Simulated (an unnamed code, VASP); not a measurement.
## Two plane-wave programs on MgO

POSCAR

```
MgO
1.0
    0.0000000000      2.1135000000      2.1135000000
    2.1135000000      0.0000000000      2.1135000000
    2.1135000000      2.1135000000      0.0000000000
Mg O
1 1
Direct
    0.0000000000      0.0000000000      0.0000000000
    0.5000000000      0.5000000000      0.5000000000
```

The input INCAR.step1:

```
SYSTEM = MgO
PREC = Accurate
ENCUT = 920
ISMEAR = 0
SIGMA = 0.15
LREAL = .FALSE.
LASPH = .TRUE.
NELM = 120
NBANDS = 15
GGA = PE
ALGO = Normal
EDIFF = 1E-5
LWAVE = .TRUE.
LCHARG = .FALSE.
GGA_COMPAT = .FALSE.
```

File INCAR.step2:

```
SYSTEM = MgO
PREC = Accurate
ENCUT = 920
EDIFF = 1E-6
ISMEAR = 0
SIGMA = 0.15
LREAL = .FALSE.
LASPH = .TRUE.
NELM = 120
ALGO = Normal
ISIF = 2
LWAVE = .FALSE.
LCHARG = .TRUE.
METAGGA = R2SCAN
LMIXTAU = .TRUE.
LELF = .TRUE.
LVHAR = .TRUE.
NBANDS = 15
ISTART = 1
GGA_COMPAT = .FALSE.
```

The input KPOINTS:

```
regular mesh
0
G
  9 9 9
  0 0 0
```

Input for the unnamed code:

```yaml
crystal:
  lattice:
    - [0.0, 2.1135, 2.1135]
    - [2.1135, 0.0, 2.1135]
    - [2.1135, 2.1135, 0.0]
  atoms:
    - { symbol: Mg, position: [0.0, 0.0, 0.0] }
    - { symbol: O, position: [0.5, 0.5, 0.5] }
hamiltonian:
  xc: r2scan
  pseudopotentials: { kind: paw }
basis:
  ecutwfc: 500
kpoints:
  mp_grid: { grid: [9, 9, 9] }
scf:
  occupations: { method: gaussian, width: 0.15 }
  lower_state_search: "off"
  max_iter: 80
output:
  forces: true
  stress: true
```

Alike in both runs: task single point; functional r2SCAN; k mesh 9 × 9 × 9; occupations gaussian, width 0.15 eV; no spin polarisation.

|  | VASP | unnamed code |
| --- | --- | --- |
| version | VASP 6.6.1 | unnamed code |
| potentials or method | VASP PAW PBE potentials, release 64 (Mg_sv, O) | PAW, plane waves, scalar-relativistic |
| plane-wave cutoff (eV) | 920 | 500 |
| valence electrons in the cell | 16 | 16 |

VASP gave:

| Property | Result |
| --- | --- |
| pressure (GPa) | -2.1 |

**Question.** Which values does the unnamed code return?

**Answer.** Pressure (GPa): -2.6.

VASP's potentials were made for PBE, not for r2SCAN. The functional is the same, so the differences come from potentials, cutoffs and numerics.

Run times:

|  | unnamed code | VASP |
| --- | --- | --- |
| wall time | 0.93 s | not given |
| run on | 2 threads | 1 core |
| processor | Arm Neoverse V2 | AMD EPYC 7R13 (Zen 3) |
| launch command | `dft run input.yaml --threads 2 --pin off --max-ram 5120MiB --backend cpu --events-out ev --progress --plain --runs-dir out` | `mpirun -np 1 vasp_std > vasp.out` |

Each time is that of a single run on a shared host, so it is rough. A time includes anything else that the run computed. The unnamed code was a development build. These times show the scale of the cost.
